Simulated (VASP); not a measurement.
# Ga2AsP (P3m1) in VASP: further runs

Ga2AsP is run at these levels: r2SCAN, PBE; tasks: single point.

Everything below comes from runs of VASP 6.6.1. Logs are shortened: lines on timing, memory, paths and dates and some standing lists are left out, and cuts for length are marked.

## (1) The cell of the first run

The structure is trigonal, space group P3m1 (No. 156). Conventional cell: a = 3.918 Å, b = 3.918 Å, c = 6.459 Å, α = 90.00°, β = 90.00°, γ = 120.00°. Within 3.1 Å of P (site symmetry 3m) lie 4 Ga at 2.37 to 2.39 Å. As (site symmetry 3m) has 4 Ga at 2.42 to 2.46 Å within 3.2 Å. Ga (site symmetry 3m) has 1 P at 2.37 Å and 3 As at 2.42 Å within 3.1 Å. Ga (site symmetry 3m) has 3 P at 2.39 Å and 1 As at 2.46 Å within 3.2 Å.

## (2) Single point, r2SCAN

File POSCAR:

```
Ga2AsP
1.0
    3.9183897708      0.0000000000      0.0000000000
   -1.9591948854      3.3934250834      0.0000000000
    0.0000000000      0.0000000000      6.4588142266
P As Ga
1 1 2
Direct
    0.6666666667      0.3333333333     -0.0001326266
    0.3333333333      0.6666666667      0.4988408439
    0.6666666667      0.3333333333      0.6329185597
    0.3333333333      0.6666666667      0.1183732231
```

File INCAR.step1:

```
SYSTEM = Ga2AsP
ALGO = Normal
EDIFF = 1E-5
ENCUT = 550
GGA = PE
GGA_COMPAT = .FALSE.
ISMEAR = 0
LASPH = .TRUE.
LCHARG = .FALSE.
LREAL = .FALSE.
LWAVE = .TRUE.
NBANDS = 26
NELM = 120
PREC = Accurate
SIGMA = 0.01
```

File INCAR.step2:

```
SYSTEM = Ga2AsP
ALGO = Normal
EDIFF = 1E-6
ENCUT = 550
GGA_COMPAT = .FALSE.
ISIF = 2
ISMEAR = 0
ISTART = 1
LASPH = .TRUE.
LCHARG = .TRUE.
LELF = .TRUE.
LMIXTAU = .TRUE.
LREAL = .FALSE.
LVHAR = .TRUE.
LWAVE = .FALSE.
METAGGA = R2SCAN
NBANDS = 26
NELM = 120
PREC = Accurate
SIGMA = 0.01
```

File KPOINTS:

```
k-points
0
G
  6 6 2
  0 0 0
```

Potentials or basis: VASP PAW PBE potentials, release 64 (P, As, Ga_d).

Started as:

```
cat potpaw_PBE.64/P/POTCAR potpaw_PBE.64/As/POTCAR potpaw_PBE.64/Ga_d/POTCAR > POTCAR
cp INCAR.step1 INCAR
mpirun -np 1 vasp_std > vasp.out
cp INCAR.step2 INCAR
mpirun -np 1 vasp_std > vasp.out
```

OUTCAR:

```text
SYSTEM = Ga2AsP
   EDIFF = 1E-6
   ENCUT = 550
   ISIF = 2
   ISMEAR = 0
   ISTART = 1
   LASPH = .TRUE.
   LREAL = .FALSE.
   METAGGA = R2SCAN
   NELM = 120
   PREC = Accurate

 ion  position               nearest neighbor table
   1  0.667  0.333  1.000-   3 2.37   4 2.39   4 2.39   4 2.39
   2  0.333  0.667  0.499-   3 2.42   3 2.42   3 2.42   4 2.46
   3  0.667  0.333  0.633-   1 2.37   2 2.42   2 2.42   2 2.42
   4  0.333  0.667  0.118-   1 2.39   1 2.39   1 2.39   2 2.46

  LATTYP: Found a hexagonal cell.
 ALAT       =     3.9183897708
 C/A-ratio  =     1.6483337811

  Lattice vectors:

 A1 = (   3.9183897708,   0.0000000000,   0.0000000000)
 A2 = (  -1.9591948854,   3.3934250834,   0.0000000000)
 A3 = (   0.0000000000,   0.0000000000,   6.4588142266)

Analysis of symmetry for initial positions (statically):
=====================================================================
 Subroutine PRICEL returns:
 Original cell was already a primitive cell.

 Routine SETGRP: Setting up the symmetry group for a
 hexagonal supercell.

 Subroutine GETGRP returns: Found  6 space group operations
 (whereof  6 operations were pure point group operations)
 out of a pool of 24 trial point group operations.

The static configuration has the point symmetry C_3v.

Analysis of symmetry for dynamics (positions and initial velocities):
=====================================================================
 Subroutine PRICEL returns:
 Original cell was already a primitive cell.

 Routine SETGRP: Setting up the symmetry group for a
 hexagonal supercell.

 Subroutine GETGRP returns: Found  6 space group operations
 (whereof  6 operations were pure point group operations)
 out of a pool of 24 trial point group operations.

The dynamic configuration has the point symmetry C_3v.

 Subroutine INISYM returns: Found  6 space group operations
 (whereof  6 operations are pure point group operations),
 and found     1 'primitive' translations

----------------------------------------------------------------------------------------

                                     Primitive cell

  volume of cell :      85.8813

  direct lattice vectors                    reciprocal lattice vectors
[... 76 lines left out ...]
   LSORBIT =      F    spin-orbit coupling
   LASPH  =      T    aspherical Exc in radial PAW
   ENCUT  =  550.0 eV  40.42 Ry    6.36 a.u.   7.49  7.49 12.35*2*pi/ulx,y,z
   NELM   =    120;   NELMIN=  2; NELMDL=  0     # of ELM steps
   EDIFF  = 0.1E-05   stopping-criterion for ELM
   LREAL  =      F    real-space projection
   EDIFFG = 0.1E-04   stopping-criterion for IOM
   NSW    =      0    number of steps for IOM
   IBRION =     -1    ionic relax: 0-MD 1-quasi-New 2-CG
   NFREE  =      0    steps in history (QN), initial steepest desc. (CG)
   ISIF   =      2    stress and relaxation
   ISYM   =      2    0-nonsym 1-usesym 2-fastsym
   POTIM  = 0.5000    time-step for ionic-motion
   TEBEG  =    0.0;   TEEND  =   0.0 temperature during run
   PSTRESS=    0.0 pullay stress
   NELECT =      36.0000    total number of electrons
   NUPDOWN=      -1.0000    fix difference up-down
   EMIN   =  10.00;   EMAX   =-10.00  energy-range for DOS
   EFERMI =   0.00;   METHOD = LEGACY
   ISMEAR =     0;   SIGMA  =   0.01  broadening in eV -4-tet -1-fermi 0-gaus
   EFERMI_NEDOS =   21; number of points for ismear=-14 and -15
   IALGO  =     38    algorithm
   IMIX   =      4    mixing-type and parameters
     AMIX     =   0.40;   BMIX     =  1.00
     AMIX_MAG =   1.60;   BMIX_MAG =  1.00
  volume/ion in A,a.u.               =      21.47       144.89
  Fermi-wavevector in a.u.,A,eV,Ry     =   1.225207  2.315305 20.424140  1.501132
  Thomas-Fermi vector in A             =   2.360253
   LORBIT       =      0    0 simple, 1 ext, 2 COOP (PROOUT), +10 PAW based schemes
   METAGGA = R2SCAN    functional components
   LHFCALC =     F    Hartree Fock is set to
   AEXX    =    0.0000 exact exchange contribution
   IVDW    =     0    specifies the selected vdW correction
   LEPSILON=     F    determine dielectric tensor
   LRPA    =     F    only Hartree local field effects (RPA)
 non-spin polarized calculation
 Gauss-broadening in eV      SIGMA  =   0.01
  energy-cutoff  :      550.00
  volume of cell :       85.88
 maximum number of plane-waves:      2543
 NGX is ok and might be reduce to    30
   NGX = 15   NGY = 15   NGZ = 25

 number of electron      36.0000024 magnetization

 Free energy of the ion-electron system (eV)
  ---------------------------------------------------
  ext. energy  EPLUGINS =         0.00000000
  ---------------------------------------------------
  free energy    TOTEN  =       -48.43343999 eV

  energy without entropy =      -48.43343999  energy(sigma->0) =      -48.43343999

 E-fermi :   4.3178     XC(G=0): -10.3779

 val. band max:        4.2088968844   @ k =   0.0000   0.0000   0.0000
 cond. band min:       5.4740711743   @ k =   0.0000   0.0000   0.0000
 fundamental gap:      1.2651742899
 Fermi energy:         4.3178039644

 k-point     1 :       0.0000    0.0000    0.0000
  band No.  band energies     occupation
      1     -11.2335      2.00000
      2     -11.1633      2.00000
      3     -11.1633      2.00000
      4     -11.0803      2.00000
      5     -11.0803      2.00000
      6     -11.0561      2.00000
[... 395 lines left out ...]
     25      12.2399      0.00000
     26      12.4477      0.00000

------------------------ aborting loop because EDIFF is reached ----------------------------------------

  FORCE on cell =-STRESS in cart. coord.  units (eV):
  Direction    XX          YY          ZZ          XY          YZ          ZX
  --------------------------------------------------------------------------------------
  -------------------------------------------------------------------------------------
  Total        0.0124368      0.0124368     -0.0391763     -0.0000000     -0.0000000     -0.0000000
  in kB        0.2320168      0.2320168     -0.7308613     -0.0000000     -0.0000000     -0.0000000
  external PRESSURE =      -0.0889426 kB  Pullay stress =       0.0000000 kB

 VOLUME and BASIS-vectors are now :
 -----------------------------------------------------------------------------
  energy-cutoff  :      550.00
  volume of cell :       85.88
      direct lattice vectors                 reciprocal lattice vectors
     3.918389771  0.000000000  0.000000000     0.255206873  0.147343757  0.000000000
    -1.959194885  3.393425083  0.000000000     0.000000000  0.294687513  0.000000000
     0.000000000  0.000000000  6.458814227     0.000000000  0.000000000  0.154827181

 POSITION                                       TOTAL-FORCE (eV/Angst)
 -----------------------------------------------------------------------------------
      1.95919      1.13114      6.45796         0.000000      0.000000      0.015418
     -0.00000      2.26228      3.22192        -0.000000      0.000000     -0.015779
      1.95919      1.13114      4.08790        -0.000000     -0.000000     -0.000330
     -0.00000      2.26228      0.76455         0.000000      0.000000      0.000691
 -----------------------------------------------------------------------------------
    total drift:                                0.000001      0.000001      0.002289

  FREE ENERGIE OF THE ION-ELECTRON SYSTEM (eV)
  ---------------------------------------------------
  free  energy   TOTEN  =       -48.4334399940 eV

  energy  without entropy=      -48.4334399940  energy(sigma->0) =      -48.43343999
```

Run time: 2.7 min. Hardware: 1 thread of Intel Xeon 8481C, shared host; peak memory 0.23 GiB.

Results:

```yaml
Free_energy: -48.4334 eV
Pressure: 0.0 GPa
Largest_force: 0.016 eV/Å
Band_gap_on_the_k_mesh: 1.27 eV
```

Forces on the atoms (eV/Å):
```
P    0.000  0.000  0.015
As   0.000  0.000 -0.016
Ga   0.000  0.000  0.000
Ga   0.000  0.000  0.001
```

Caveat: the k points lie up to 0.49 Å⁻¹ apart; the PAW data sets were made with another functional, which shifts forces and pressure a little. A k mesh can miss the band edges.

## (3) Single point, PBE

File INCAR:

```
PREC     = Accurate       # precision mode
ENCUT    = 500            # plane-wave cutoff, eV
EDIFF    = 1E-6           # SCF threshold, eV
ISMEAR   = 0              # smearing method
SIGMA    = 0.01           # smearing width, eV
LREAL    = F              # projectors in reciprocal space
LASPH    = T              # aspherical terms in the spheres
NELM     = 120            # most SCF steps
ALGO     = Normal         # electronic algorithm
ISIF     = 2              # what is computed and relaxed
LWAVE    = F              # write WAVECAR
LCHARG   = F              # write CHGCAR
GGA      = PE             # functional
NBANDS   = 26             # bands
GGA_COMPAT= F
```

File KPOINTS:

```
regular mesh
0
Gamma
  6 6 2
```

POSCAR is that of step 2.

Potentials or basis: VASP PAW PBE potentials, release 64 (P, As, Ga_d).

Started as:

```
cat potpaw_PBE.64/P/POTCAR potpaw_PBE.64/As/POTCAR potpaw_PBE.64/Ga_d/POTCAR > POTCAR
mpirun -np 1 vasp_std > vasp.out
```

Run time: 26 s. Hardware: 1 thread of Intel Xeon 8481C, shared host; peak memory 0.2 GiB.

Results (log left out):

* Free energy: -17.2844 eV
* Pressure: 2.6 GPa
* Largest force: 0.055 eV/Å
* Band gap on the k mesh: 0.88 eV

Forces in eV/Å, atoms in the order of the input:
```
P    0.000  0.000  0.031
As   0.000  0.000 -0.040
Ga   0.000  0.000  0.055
Ga   0.000  0.000 -0.045
```

Stress tensor (GPa, compression positive):
```
2.70 0.00 0.00
0.00 2.70 0.00
0.00 0.00 2.54
```

Levels at points of the mesh, in eV from the valence-band top:
```csv
k point,band 16,band 17,band 18,band 19,band 20,band 21
"(0.00, 0.00, 0.00)",-0.29,0.00,0.00,0.88,1.09,3.45
"(0.50, 0.00, 0.00)",-2.86,-2.54,-1.26,1.31,2.51,3.71
"(0.00, 0.00, 0.50)",-1.11,-0.47,-0.47,1.45,1.95,4.03
"(0.50, 0.00, 0.50)",-2.42,-2.15,-1.95,1.27,1.50,2.73
```

Caveat: the k points lie up to 0.49 Å⁻¹ apart.

## (4) Single point, PBE

File INCAR:

```
SYSTEM = Ga2AsP
ALGO = Normal
EDIFF = 1E-6
ENCUT = 500
GGA = PE
GGA_COMPAT = .False.
ISIF = 2
ISMEAR = 0
LASPH = .True.
LCHARG = .False.
LREAL = .False.
LWAVE = .False.
NBANDS = 26
NELM = 120
PREC = Accurate
SIGMA = 0.01
```

File KPOINTS:

```
k-points
0
Gamma
  6 6 2
  0 0 0
```

POSCAR is that of step 3.

Started as:

```
cat potpaw_PBE.64/P/POTCAR potpaw_PBE.64/As/POTCAR potpaw_PBE.64/Ga_d/POTCAR > POTCAR
mpirun -np 1 vasp_std > vasp.out
```

Run time: 23 s. Hardware: 1 thread of Intel Xeon 8481C, shared host; peak memory 0.2 GiB.

It converged, with:

```
Free energy            : -17.2844 eV
Pressure               : 2.6 GPa
Largest force          : 0.055 eV/Å
Band gap on the k mesh : 0.88 eV
```

Forces on the atoms (eV/Å):
```
P    0.000  0.000  0.031
As   0.000  0.000 -0.040
Ga   0.000  0.000  0.055
Ga   0.000  0.000 -0.045
```

Stress tensor (GPa, compression positive):
```
2.70 0.00 0.00
0.00 2.70 0.00
0.00 0.00 2.54
```

Levels at points of the mesh, in eV from the valence-band top:
```tsv
k point	band 16	band 17	band 18	band 19	band 20	band 21
(0.00, 0.00, 0.00)	-0.29	0.00	0.00	0.88	1.09	3.45
(0.50, 0.00, 0.00)	-2.86	-2.54	-1.26	1.31	2.51	3.71
(0.00, 0.00, 0.50)	-1.11	-0.47	-0.47	1.45	1.95	4.03
(0.50, 0.00, 0.50)	-2.42	-2.15	-1.95	1.27	1.50	2.73
```

Caveat: the k points lie up to 0.49 Å⁻¹ apart.
